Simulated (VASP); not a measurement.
# Mg (I4/mmm) in VASP: a series of runs, part 2 of 2

VASP 6.6.1.

## (3) Electric field gradients, LDA (equal xx and yy strain of -2 %)

Contents of INCAR:

```
SYSTEM = Mg
PREC = Accurate
ENCUT = 520
EDIFF = 1E-8
ISMEAR = -1
SIGMA = 0.03
LREAL = .FALSE.
LASPH = .TRUE.
NELM = 120
ALGO = Normal
ISIF = 2
LWAVE = .FALSE.
LCHARG = .FALSE.
LEFG = .TRUE.
NBANDS = 7
GGA_COMPAT = .FALSE.
```

Contents of KPOINTS:

```
Automatic mesh
0
G
  19 19 19
  0 0 0
```

Contents of POSCAR:

```
Mg
1.0
   -1.4469700000      1.4469700000      1.4765000000
    1.4469700000     -1.4469700000      1.4765000000
    1.4469700000      1.4469700000     -1.4765000000
Mg
1
Direct
    0.0000000000      0.0000000000      0.0000000000
```

Potentials or basis: VASP PAW LDA potentials, release 64 (Mg).

Started as:

```sh
$ cat potpaw_LDA.64/Mg/POTCAR > POTCAR
$ mpirun -np 1 vasp_std > vasp.out
```

OUTCAR:

```text
SYSTEM = Mg
   PREC = Accurate
   ENCUT = 520
   EDIFF = 1E-8
   ISMEAR = -1
   LREAL = .FALSE.
   LASPH = .TRUE.
   NELM = 120
   ISIF = 2

 ion  position               nearest neighbor table
   1  0.000  0.000  0.000-

  LATTYP: Found a body centered tetragonal cell.
 ALAT       =     2.8939400000
 C/A-ratio  =     1.0204081633

  Lattice vectors:

 A1 = (  -1.4469700000,   1.4469700000,   1.4765000000)
 A2 = (   1.4469700000,  -1.4469700000,   1.4765000000)
 A3 = (   1.4469700000,   1.4469700000,  -1.4765000000)

Analysis of symmetry for initial positions (statically):
=====================================================================
 Subroutine PRICEL returns:
 Original cell was already a primitive cell.

 Routine SETGRP: Setting up the symmetry group for a
 body centered tetragonal supercell.

 Subroutine GETGRP returns: Found 16 space group operations
 (whereof 16 operations were pure point group operations)
 out of a pool of 16 trial point group operations.

The static configuration has the point symmetry D_4h.

Analysis of symmetry for dynamics (positions and initial velocities):
=====================================================================
 Subroutine PRICEL returns:
 Original cell was already a primitive cell.

 Routine SETGRP: Setting up the symmetry group for a
 body centered tetragonal supercell.

 Subroutine GETGRP returns: Found 16 space group operations
 (whereof 16 operations were pure point group operations)
 out of a pool of 16 trial point group operations.

The dynamic configuration has the point symmetry D_4h.

 Subroutine INISYM returns: Found 16 space group operations
 (whereof 16 operations are pure point group operations),
 and found     1 'primitive' translations

[... 153 lines left out ...]
      6      27.6129      0.00000
      7      28.9700      0.00000
[... 221 lines left out ...]
 k-point    24 :      -0.2632    0.0526    0.0000
  band No.  band energies     occupation
      1      -1.2658      2.00000
      2      14.9889      0.00000
      3      19.4447      0.00000
      4      22.8947      0.00000
      5      24.0160      0.00000
      6      26.1286      0.00000
      7      30.8590      0.00000

 [... further k-points ...]

------------------------ aborting loop because EDIFF is reached ----------------------------------------

  FORCE on cell =-STRESS in cart. coord.  units (eV):
  Direction    XX          YY          ZZ          XY          YZ          ZX
  --------------------------------------------------------------------------------------
  -------------------------------------------------------------------------------------
  Total        5.0455035      5.0455035      5.0341625      0.0000000      0.0000000      0.0000000
  in kB      653.7362946    653.7362946    652.2668634      0.0000000      0.0000000      0.0000000
  external PRESSURE =     653.2464842 kB  Pullay stress =       0.0000000 kB

 VOLUME and BASIS-vectors are now :
 -----------------------------------------------------------------------------
  energy-cutoff  :      520.00
  volume of cell :       12.37
      direct lattice vectors                 reciprocal lattice vectors
    -1.446970000  1.446970000  1.476500000     0.000000000  0.345549666  0.338638673
     1.446970000 -1.446970000  1.476500000     0.345549666  0.000000000  0.338638673
     1.446970000  1.446970000 -1.476500000     0.345549666  0.345549666  0.000000000

 POSITION                                       TOTAL-FORCE (eV/Angst)
 -----------------------------------------------------------------------------------
      0.00000      0.00000      0.00000         0.000000      0.000000      0.000000
 -----------------------------------------------------------------------------------
    total drift:                                0.000000      0.000000      0.000000

  FREE ENERGIE OF THE ION-ELECTRON SYSTEM (eV)
  ---------------------------------------------------
  free  energy   TOTEN  =        -0.6142968130 eV

  energy  without entropy=       -0.6134608348  energy(sigma->0) =       -0.61387882

 Electric field gradients (V/A^2)
---------------------------------------------------------------------
 ion       V_xx      V_yy      V_zz      V_xy      V_xz      V_yz
---------------------------------------------------------------------
   1      -0.164    -0.164     0.328     0.000     0.000     0.000
---------------------------------------------------------------------

 Electric field gradients after diagonalization (V/A^2)
 (convention: |V_zz| > |V_xx| > |V_yy|)
----------------------------------------------------------------------
 ion       V_xx      V_yy      V_zz     asymmetry (V_yy - V_xx)/ V_zz
----------------------------------------------------------------------
   1      -0.164    -0.164     0.328       0.000
----------------------------------------------------------------------

           NMR quadrupolar parameters

 Cq : quadrupolar parameter    Cq=e*Q*V_zz/h
 eta: asymmetry parameters     (V_yy - V_xx)/ V_zz
 Q  : nuclear electric quadrupole moment in mb (millibarn)
----------------------------------------------------------------------
 ion       Cq(MHz)       eta       Q (mb)
----------------------------------------------------------------------
   1       0.001       0.000       1.000
----------------------------------------------------------------------
```

OSZICAR:

```text
N       E                     dE             d eps       ncg     rms          rms(c)
DAV:   1     0.278514347448E+00    0.27851E+00   -0.96266E+02  8890   0.207E+02
DAV:   2    -0.665193170070E+00   -0.94371E+00   -0.91973E+00 10731   0.148E+01
DAV:   3    -0.667376826374E+00   -0.21837E-02   -0.21833E-02  8939   0.789E-01
DAV:   4    -0.667379136531E+00   -0.23102E-05   -0.23104E-05 11088   0.195E-02
DAV:   5    -0.667379139133E+00   -0.26027E-08   -0.32136E-08  9198   0.503E-04    0.770E-01
DAV:   6    -0.634230213210E+00    0.33149E-01   -0.47519E-04  8673   0.138E-01    0.491E-01
DAV:   7    -0.614507670334E+00    0.19723E-01   -0.11306E-03  8197   0.215E-01    0.202E-02
DAV:   8    -0.614312254675E+00    0.19542E-03   -0.28740E-05  9702   0.336E-02    0.616E-03
DAV:   9    -0.614297443934E+00    0.14811E-04   -0.59535E-06  8757   0.148E-02    0.775E-04
DAV:  10    -0.614296840054E+00    0.60388E-06   -0.79907E-08  8925   0.176E-03    0.169E-04
DAV:  11    -0.614296813228E+00    0.26826E-07   -0.52841E-09  9632   0.464E-04    0.941E-06
DAV:  12    -0.614296813047E+00    0.18126E-09   -0.25790E-11  4179   0.296E-05
   1 F= -.61429681E+00 E0= -.61387882E+00  d E =-.835978E-03
```

stdout:

```text
POSCAR found type information on POSCAR Mg
 POSCAR found :  1 types and       1 ions
 scaLAPACK will be used
 LDA part: xc-table for (Slater(with rela. corr.)+CA(PZ))
 , standard interpolation
 POSCAR, INCAR and KPOINTS ok, starting setup
 FFT: planning ... GRIDC
 FFT: planning ... GRID_SOFT
 FFT: planning ... GRID
 WAVECAR not read
 entering main loop
ion   1
```

It took 31 s on 1 thread of Intel Xeon 8481C, shared host; peak memory 0.16 GiB.

Results:

```yaml
Free_energy: -0.6143 eV
Pressure: 65.3 GPa
Band_gap_on_the_k_mesh: zero (bands 1 and 2 overlap by 4.36 eV)
Largest_electric_field_gradient_by_atom: Mg +0.3 V/Å²
```

Stress tensor (GPa, compression positive):
```
65.37  0.00  0.00
 0.00 65.37  0.00
 0.00  0.00 65.23
```

Levels at points of the mesh, in eV from the Fermi level:
| k point | band 1 | band 2 | band 3 | band 4 | band 5 |
| --- | --- | --- | --- | --- | --- |
| (0.00, 0.00, 0.00) | -10.07 | 17.38 | 17.38 | 17.98 | 20.17 |

Electric field gradients, principal values (V/Å²):
| atom | least | middle | greatest (by size) |
| --- | --- | --- | --- |
| 1 Mg | -0.164 | -0.164 | 0.328 |

Caveat: the cell differs from its parent crystal (equal xx and yy strain of -2 %); the cell stands under pressure; without QUAD_EFG the Cq values of the log hold for a quadrupole moment of 1 mb, not for the nuclei.

## (4) Electric field gradients, LDA (zz strain of -1 %)

Contents of INCAR:

```
SYSTEM = Mg
ALGO     = Normal         ! electronic algorithm
EDIFF    = 1E-8           ! SCF threshold, eV
ENCUT    = 520            ! plane-wave cutoff, eV
GGA_COMPAT= .FALSE.      
ISIF     = 2              ! what is computed and relaxed
ISMEAR   = -1             ! smearing method
LASPH    = .TRUE.         ! aspherical terms in the spheres
LCHARG   = .FALSE.        ! write CHGCAR
LEFG     = .TRUE.       
LREAL    = .FALSE.        ! projectors in reciprocal space
LWAVE    = .FALSE.        ! write WAVECAR
NBANDS   = 7              ! bands
NELM     = 120            ! most SCF steps
PREC     = Accurate       ! precision mode
SIGMA    = 0.03           ! smearing width, eV
```

Contents of KPOINTS:

```
k-points
0
G
  19 19 19
  0 0 0
```

Contents of POSCAR:

```
Mg
1.0
   -1.4765000000      1.4765000000      1.4617350000
    1.4765000000     -1.4765000000      1.4617350000
    1.4765000000      1.4765000000     -1.4617350000
Mg
1
Direct
    0.0000000000      0.0000000000      0.0000000000
```

Potentials or basis: VASP PAW LDA potentials, release 64 (Mg).

Started as:

```sh
$ cat potpaw_LDA.64/Mg/POTCAR > POTCAR
$ mpirun -np 1 vasp_std > vasp.out
```

OUTCAR:

```text
SYSTEM = Mg
   EDIFF = 1E-8
   ENCUT = 520
   ISIF = 2
   ISMEAR = -1
   LASPH = .TRUE.
   LREAL = .FALSE.
   NELM = 120
   PREC = Accurate

 ion  position               nearest neighbor table
   1  0.000  0.000  0.000-

  LATTYP: Found a body centered tetragonal cell.
 ALAT       =     2.9530000000
 C/A-ratio  =     0.9900000000

  Lattice vectors:

 A1 = (  -1.4765000000,   1.4765000000,   1.4617350000)
 A2 = (   1.4765000000,  -1.4765000000,   1.4617350000)
 A3 = (   1.4765000000,   1.4765000000,  -1.4617350000)

Analysis of symmetry for initial positions (statically):
=====================================================================
 Subroutine PRICEL returns:
 Original cell was already a primitive cell.

[... 422 lines left out ...]
  in kB      580.6931139    580.6931139    583.0880589      0.0000000      0.0000000      0.0000000
  external PRESSURE =     581.4914289 kB  Pullay stress =       0.0000000 kB

 VOLUME and BASIS-vectors are now :
 -----------------------------------------------------------------------------
  energy-cutoff  :      520.00
  volume of cell :       12.75
      direct lattice vectors                 reciprocal lattice vectors
    -1.476500000  1.476500000  1.461735000     0.000000000  0.338638673  0.342059265
     1.476500000 -1.476500000  1.461735000     0.338638673  0.000000000  0.342059265
     1.476500000  1.476500000 -1.461735000     0.338638673  0.338638673  0.000000000

 POSITION                                       TOTAL-FORCE (eV/Angst)
 -----------------------------------------------------------------------------------
      0.00000      0.00000      0.00000         0.000000     -0.000000      0.000000
 -----------------------------------------------------------------------------------
    total drift:                                0.000000      0.000000     -0.000000

  FREE ENERGIE OF THE ION-ELECTRON SYSTEM (eV)
  ---------------------------------------------------
  free  energy   TOTEN  =        -0.7609717329 eV

  energy  without entropy=       -0.7600019115  energy(sigma->0) =       -0.76048682

 Electric field gradients (V/A^2)
---------------------------------------------------------------------
 ion       V_xx      V_yy      V_zz      V_xy      V_xz      V_yz
---------------------------------------------------------------------
   1       0.135     0.135    -0.270     0.000     0.000     0.000
---------------------------------------------------------------------

 Electric field gradients after diagonalization (V/A^2)
 (convention: |V_zz| > |V_xx| > |V_yy|)
----------------------------------------------------------------------
 ion       V_xx      V_yy      V_zz     asymmetry (V_yy - V_xx)/ V_zz
----------------------------------------------------------------------
   1       0.135     0.135    -0.270       0.000
----------------------------------------------------------------------

           NMR quadrupolar parameters

 Cq : quadrupolar parameter    Cq=e*Q*V_zz/h
 eta: asymmetry parameters     (V_yy - V_xx)/ V_zz
 Q  : nuclear electric quadrupole moment in mb (millibarn)
----------------------------------------------------------------------
 ion       Cq(MHz)       eta       Q (mb)
----------------------------------------------------------------------
   1      -0.001       0.000       1.000
----------------------------------------------------------------------
```

stdout:

```text
POSCAR found type information on POSCAR Mg
 POSCAR found :  1 types and       1 ions
 scaLAPACK will be used
 LDA part: xc-table for (Slater(with rela. corr.)+CA(PZ))
 , standard interpolation
 POSCAR, INCAR and KPOINTS ok, starting setup
 FFT: planning ... GRIDC
 FFT: planning ... GRID_SOFT
 FFT: planning ... GRID
 WAVECAR not read
 entering main loop
ion   1
```

It took 36 s on 1 thread of Intel Xeon 8481C, shared host; peak memory 0.16 GiB.

What came out:

| Quantity | Value |
| --- | --- |
| Free energy | -0.7610 eV |
| Pressure | 58.1 GPa |
| Band gap on the k mesh | zero (bands 1 and 2 overlap by 4.39 eV) |
| Largest electric field gradient by atom | Mg -0.27 V/Å² |

Levels at points of the mesh, in eV from the Fermi level:
| k point | band 1 | band 2 | band 3 | band 4 | band 5 | band 6 |
| --- | --- | --- | --- | --- | --- | --- |
| (0.00, 0.00, 0.00) | -9.91 | 17.11 | 17.40 | 17.40 | 20.02 | 20.35 |

Caveat: the cell differs from its parent crystal (zz strain of -1 %); the cell stands under pressure; without QUAD_EFG the Cq values of the log hold for a quadrupole moment of 1 mb, not for the nuclei.

## (5) Overview

| cell | gap on the mesh (eV) | pressure (GPa) |
| --- | --- | --- |
| a = 2.574 Å, angles 109.2, 109.2, 110.0°, 1 atom | none | 51.7 |
| a = 2.523 Å, angles 110.0, 110.0, 108.4°, 1 atom | none | 65.3 |
| a = 2.549 Å, angles 109.2, 109.2, 110.0°, 1 atom | none | 58.1 |

Alike in all rows: task electric field gradients; level LDA; potentials or basis VASP PAW LDA potentials, release 64 (Mg); no spin polarisation; k mesh 19 × 19 × 19; cutoff (eV) 520; smearing fermi-dirac 0.03 eV.

Caveats: the cell stands under pressure.

Total energies depend on the potentials used, so only differences within one code and one set of settings carry meaning.
